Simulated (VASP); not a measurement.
# Au (Fm-3m) in VASP: single point with PBEsol

Aim: the single point of Au with PBEsol.

Everything below comes from runs of VASP 6.6.1. Logs are shortened: lines on timing, memory, paths and dates and some standing lists are left out, and cuts for length are marked.

**1. The cell of the first run**

Symmetry: Fm-3m, No. 225, cubic system. The conventional cell has a = 4.082 Å, b = 4.082 Å, c = 4.082 Å, α = 90.00°, β = 90.00°, γ = 90.00°. Within 3.8 Å of Au (site symmetry m-3m) lie 12 Au at 2.89 Å.

**2. Single point, PBEsol**

Contents of INCAR:

```
  ALGO = Normal
  EDIFF = 1E-6
  ENCUT = 500
  GGA = PS
  GGA_COMPAT = False
  ISIF = 2
  ISMEAR = 0
  LASPH = True
  LCHARG = False
  LREAL = False
  LWAVE = False
  NBANDS = 12
  NELM = 120
  PREC = Accurate
  SIGMA = 0.1
```

Contents of KPOINTS:

```
k-points
0
Gamma
  9 9 9
```

Contents of POSCAR:

```
Au
1.0
    0.0000000000      2.0411779859      2.0411779859
    2.0411779859      0.0000000000      2.0411779859
    2.0411779859      2.0411779859      0.0000000000
Au
1
Direct
    0.0000000000      0.0000000000      0.0000000000
```

Potentials or basis: VASP PAW PBE potentials, release 64 (Au).

Run with:

```sh
$ cat potpaw_PBE.64/Au/POTCAR > POTCAR
$ mpirun -np 1 vasp_std > vasp.out
```

OUTCAR:

```text
EDIFF = 1E-6
   ENCUT = 500
   GGA = PS
   ISIF = 2
   ISMEAR = 0
   LASPH = True
   LREAL = False
   NELM = 120
   PREC = Accurate

 ion  position               nearest neighbor table
   1  0.000  0.000  0.000-

  LATTYP: Found a face centered cubic cell.
 ALAT       =     4.0823559718

  Lattice vectors:

 A1 = (   0.0000000000,   2.0411779859,   2.0411779859)
 A2 = (   2.0411779859,   0.0000000000,   2.0411779859)
 A3 = (   2.0411779859,   2.0411779859,   0.0000000000)

Analysis of symmetry for initial positions (statically):
=====================================================================
 Subroutine PRICEL returns:
 Original cell was already a primitive cell.

 Routine SETGRP: Setting up the symmetry group for a
 face centered cubic supercell.

 Subroutine GETGRP returns: Found 48 space group operations
 (whereof 48 operations were pure point group operations)
 out of a pool of 48 trial point group operations.

The static configuration has the point symmetry O_h .

Analysis of symmetry for dynamics (positions and initial velocities):
=====================================================================
 Subroutine PRICEL returns:
 Original cell was already a primitive cell.

 Routine SETGRP: Setting up the symmetry group for a
 face centered cubic supercell.

 Subroutine GETGRP returns: Found 48 space group operations
 (whereof 48 operations were pure point group operations)
 out of a pool of 48 trial point group operations.

The dynamic configuration has the point symmetry O_h .

 Subroutine INISYM returns: Found 48 space group operations
 (whereof 48 operations are pure point group operations),
 and found     1 'primitive' translations

----------------------------------------------------------------------------------------

                                     Primitive cell

  volume of cell :      17.0088

  direct lattice vectors                    reciprocal lattice vectors
     0.000000000  2.041177986  2.041177986    -0.244956590  0.244956590  0.244956590
     2.041177986  0.000000000  2.041177986     0.244956590 -0.244956590  0.244956590
     2.041177986  2.041177986  0.000000000     0.244956590  0.244956590 -0.244956590

  length of vectors
     2.886661591  2.886661591  2.886661591     0.424277260  0.424277260  0.424277260

  position of ions in fractional coordinates (direct lattice)
     0.000000000  0.000000000  0.000000000

  ion indices of the primitive-cell ions
[... 81 lines left out ...]
   ISYM   =      2    0-nonsym 1-usesym 2-fastsym
   POTIM  = 0.5000    time-step for ionic-motion
   TEBEG  =    0.0;   TEEND  =   0.0 temperature during run
   PSTRESS=    0.0 pullay stress
   NELECT =      11.0000    total number of electrons
   NUPDOWN=      -1.0000    fix difference up-down
   EMIN   =  10.00;   EMAX   =-10.00  energy-range for DOS
   EFERMI =   0.00;   METHOD = LEGACY
   ISMEAR =     0;   SIGMA  =   0.10  broadening in eV -4-tet -1-fermi 0-gaus
   EFERMI_NEDOS =   21; number of points for ismear=-14 and -15
   IALGO  =     38    algorithm
   IMIX   =      4    mixing-type and parameters
     AMIX     =   0.40;   BMIX     =  1.00
     AMIX_MAG =   1.60;   BMIX_MAG =  1.00
  volume/ion in A,a.u.               =      17.01       114.78
  Fermi-wavevector in a.u.,A,eV,Ry     =   1.415734  2.675348 27.270177  2.004301
  Thomas-Fermi vector in A             =   2.537141
   LORBIT       =      0    0 simple, 1 ext, 2 COOP (PROOUT), +10 PAW based schemes
   GGA     = PS    functional components
   LHFCALC =     F    Hartree Fock is set to
   AEXX    =    0.0000 exact exchange contribution
   IVDW    =     0    specifies the selected vdW correction
   LEPSILON=     F    determine dielectric tensor
   LRPA    =     F    only Hartree local field effects (RPA)
 non-spin polarized calculation
 Gauss-broadening in eV      SIGMA  =   0.10
  energy-cutoff  :      500.00
  volume of cell :       17.01
 maximum number of plane-waves:       444
 NGX is ok and might be reduce to    24

 number of electron      11.0000000 magnetization

 Free energy of the ion-electron system (eV)
  ---------------------------------------------------
  ext. energy  EPLUGINS =         0.00000000
  ---------------------------------------------------
  free energy    TOTEN  =        -3.94850216 eV

  energy without entropy =       -3.94813227  energy(sigma->0) =       -3.94831722

 E-fermi :   9.2875     XC(G=0): -12.8950

 val. band max:        8.9169821484   @ k =   0.4444   0.3333   0.0000
 cond. band min:       9.3352274126   @ k =   0.4444   0.4444   0.0000
 fundamental gap:      0.4182452642
 Fermi energy:         9.2875338573

 k-point     1 :       0.0000    0.0000    0.0000
  band No.  band energies     occupation
      1      -0.6302      2.00000
      2       4.6267      2.00000
      3       4.6267      2.00000
      4       4.6267      2.00000
      5       6.1608      2.00000
      6       6.1608      2.00000
      7      23.8100      0.00000
      8      27.8124      0.00000
      9      27.8124      0.00000
     10      27.8124      0.00000
     11      32.6849      0.00000
     12      37.3732      0.00000
[... 331 lines left out ...]
 k-point    24 :       0.4444    0.4444    0.0000
  band No.  band energies     occupation
      1       2.2698      2.00000
      2       2.6009      2.00000
      3       7.2886      2.00000
      4       7.5514      2.00000
      5       7.5514      2.00000
      6       9.3352      0.50000
      7      16.2443      0.00000
      8      19.5731      0.00000
      9      19.5731      0.00000
     10      26.3846      0.00000
     11      28.9910      0.00000
     12      37.0055      0.00000

 [... further k-points ...]

------------------------ aborting loop because EDIFF is reached ----------------------------------------

  FORCE on cell =-STRESS in cart. coord.  units (eV):
  Direction    XX          YY          ZZ          XY          YZ          ZX
  --------------------------------------------------------------------------------------
  -------------------------------------------------------------------------------------
  Total       -0.0297638     -0.0297638     -0.0297638      0.0000000      0.0000000     -0.0000000
  in kB       -2.8036677     -2.8036677     -2.8036677      0.0000000      0.0000000     -0.0000000
  external PRESSURE =      -2.8036677 kB  Pullay stress =       0.0000000 kB

 VOLUME and BASIS-vectors are now :
 -----------------------------------------------------------------------------
  energy-cutoff  :      500.00
  volume of cell :       17.01
      direct lattice vectors                 reciprocal lattice vectors
     0.000000000  2.041177986  2.041177986    -0.244956590  0.244956590  0.244956590
     2.041177986  0.000000000  2.041177986     0.244956590 -0.244956590  0.244956590
     2.041177986  2.041177986  0.000000000     0.244956590  0.244956590 -0.244956590

 POSITION                                       TOTAL-FORCE (eV/Angst)
 -----------------------------------------------------------------------------------
      0.00000      0.00000      0.00000        -0.000000      0.000000      0.000000
 -----------------------------------------------------------------------------------
    total drift:                                0.000000      0.000000     -0.000000

  FREE ENERGIE OF THE ION-ELECTRON SYSTEM (eV)
  ---------------------------------------------------
  free  energy   TOTEN  =        -3.9485021561 eV

  energy  without entropy=       -3.9481322741  energy(sigma->0) =       -3.94831722
```

OSZICAR:

```text
N       E                     dE             d eps       ncg     rms          rms(c)
DAV:   1     0.477348868503E+02    0.47735E+02   -0.52927E+03   864   0.784E+02
DAV:   2    -0.359478039727E+01   -0.51330E+02   -0.48679E+02  1004   0.186E+02
DAV:   3    -0.428236363470E+01   -0.68758E+00   -0.68712E+00  1004   0.206E+01
DAV:   4    -0.428464495009E+01   -0.22813E-02   -0.22812E-02  1004   0.137E+00
DAV:   5    -0.428466130761E+01   -0.16358E-04   -0.16358E-04  1056   0.111E-01    0.959E+00
DAV:   6    -0.397343488887E+01    0.31123E+00   -0.85173E-01   888   0.737E+00    0.594E+00
DAV:   7    -0.395147615986E+01    0.21959E-01   -0.67876E-02  1012   0.207E+00    0.287E+00
DAV:   8    -0.394851095951E+01    0.29652E-02   -0.12621E-03   944   0.328E-01    0.269E-01
DAV:   9    -0.394850006038E+01    0.10899E-04   -0.23826E-05   988   0.373E-02    0.215E-02
DAV:  10    -0.394850212998E+01   -0.20696E-05   -0.17180E-06  1016   0.104E-02    0.125E-03
DAV:  11    -0.394850215614E+01   -0.26158E-07   -0.52773E-08   572   0.183E-03
   1 F= -.39485022E+01 E0= -.39483172E+01  d E =-.369882E-03
```

stdout:

```text
POSCAR found type information on POSCAR Au
 POSCAR found :  1 types and       1 ions
 scaLAPACK will be used
 -----------------------------------------------------------------------------
|                                                                             |
|                                                                             |
|     You enforced a specific xc type in the INCAR file but a different       |
|     I HOPE YOU KNOW WHAT YOU ARE DOING!                                     |
|                                                                             |
 -----------------------------------------------------------------------------

 LDA part: xc-table for (Slater+PW92), standard interpolation
 POSCAR, INCAR and KPOINTS ok, starting setup
 FFT: planning ... GRIDC
 FFT: planning ... GRID_SOFT
 FFT: planning ... GRID
 WAVECAR not read
 entering main loop
```

Wall time 5.5 s (1 thread of Intel Xeon 8481C, shared host); peak memory 0.14 GiB.

What came out:

```
Free energy            : -3.9485 eV
Pressure               : -0.3 GPa
Band gap on the k mesh : zero (an odd number of electrons rules out a gap without spin polarisation)
```

Caveat: the PAW data sets were made with another functional, which shifts forces and pressure a little; spin-orbit coupling is left out, which moves the levels of the heavy elements.

The gap in the log of VASP goes by the Fermi energy; the results here count the filled bands.